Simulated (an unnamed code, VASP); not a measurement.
**One calculation of Bi2Te3, two programs**

```
CELL_PARAMETERS angstrom
2.19300 1.26613 10.26732
-2.19300 1.26613 10.26732
0.00000 -2.53226 10.26732
ATOMIC_POSITIONS crystal
Bi 0.39963 0.39963 0.39963
Bi 0.60037 0.60037 0.60037
Te 0.00000 0.00000 0.00000
Te 0.21058 0.21058 0.21058
Te 0.78942 0.78942 0.78942
```

Change from the starting cell: z stretched by +1 %, ions relaxed.

Alike in both runs: functional PBE; k mesh 12 × 12 × 12; occupations fermi-dirac, width 0.02 eV; no spin polarisation.

The unnamed code relaxed the structure, and its values are those at the end. VASP's run is a single point on that final structure, the one shown.

```csv
,VASP,unnamed code
version,VASP 6.6.1,unnamed code
potentials or method,"VASP PAW PBE potentials, release 64 (Bi_d, Te)","plane-wave PAW, scalar-relativistic"
plane-wave cutoff (eV),520,420
valence electrons in the cell,48,78
```

|  | VASP | unnamed code | unnamed code less VASP |
| --- | --- | --- | --- |
| pressure (GPa) | 1.7 | 1.7 | +0.02 |
| rms of the force components (eV/Å) | 0.004 | 0.002 | -0.0019 |

The functional is the same, so the differences come from potentials, cutoffs and numerics. VASP's potentials hold 48 valence electrons a cell and the unnamed code's 78, so a difference there can come from the potentials and not from the codes. The unnamed code's warnings: stress scf threshold loose.

Neither program's run includes spin-orbit coupling.

Cost of the runs:

|  | unnamed code | VASP |
| --- | --- | --- |
| wall time | 204 s | not given |
| run on | 1 thread | 1 core |
| processor | Intel Xeon Platinum 8259CL (Skylake/Cascade Lake) | virtual AMD Turin |
| launch command | `dft run input.yaml --threads 1 --pin off --max-ram 3072MiB --backend cpu --events-out ev --progress --plain --runs-dir out` | `mpirun -np 1 vasp_std > vasp.out` |

Each time is that of a single run on a shared host, so it is rough. The unnamed code's time covers its whole relaxation, of 3 steps. The unnamed code was a development build.
